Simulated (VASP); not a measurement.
A run of VASP 6.6.1 is set up as follows.

The input INCAR:

```
SYSTEM = Si3C2
PREC     = Accurate       ! precision mode
ENCUT    = 600            ! plane-wave cutoff, eV
EDIFF    = 1E-6           ! SCF threshold, eV
ISMEAR   = 0              ! smearing method
SIGMA    = 0.1            ! smearing width, eV
LREAL    = .FALSE.        ! projectors in reciprocal space
LASPH    = .TRUE.         ! aspherical terms in the spheres
NELM     = 200            ! most SCF steps
ALGO     = Normal         ! electronic algorithm
ISIF     = 2              ! what is computed and relaxed
LWAVE    = .FALSE.        ! write WAVECAR
LCHARG   = .TRUE.         ! write CHGCAR
ISPIN    = 2              ! spin polarisation
MAGMOM   = 0 0 0 1 1      ! initial moments
LORBIT   = 11             ! projections on sites
GGA      = PE             ! functional
LELF     = .TRUE.         ! ELF
LVHAR    = .TRUE.       
NBANDS   = 22             ! bands
GGA_COMPAT= .FALSE.
```

KPOINTS

```
Automatic mesh
0
G
  6 6 2
  0 0 0
```

The input POSCAR:

```
Si3C2
1.0
    2.5969415100      0.0000000000      0.0000000000
   -1.2984707600      2.2490173200      0.0000000000
    0.0000000000      0.0000000000     12.1933952200
Si C
3 2
Direct
    0.0000000000      0.0000000000      0.7000000000
    0.0000000000      0.0000000000      0.3000000000
    0.0000000000      0.0000000000      0.5000000000
    0.0000000000      0.0000000000      0.9000000000
    0.0000000000      0.0000000000      0.1000000000
```

Potentials or basis: VASP PAW PBE potentials, release 64 (Si, C).

Launch:

```console
$ cat potpaw_PBE.64/Si/POTCAR potpaw_PBE.64/C/POTCAR > POTCAR
$ mpirun -np 1 vasp_std > vasp.out
```

(1) What does it give for the largest force?

(2) Predict the band gap on the k mesh.

(3) What does it give for the pressure?

Answers

(1) 2.022 eV/Å.

(2) zero (filled and empty bands overlap).

(3) -11.9 GPa.

Caveat: the k points lie up to 0.47 Å⁻¹ apart, too coarse for converged energies and pressures of a metal; forces of over 1 eV/Å act on the atoms, so gaps and moduli don't describe the material at rest.

Time and hardware: the PBE single point behind this (5 atoms in its input) needed 2.6 min (wall time) on one MPI rank of Intel Xeon (Emerald Rapids). The host was shared with other jobs.
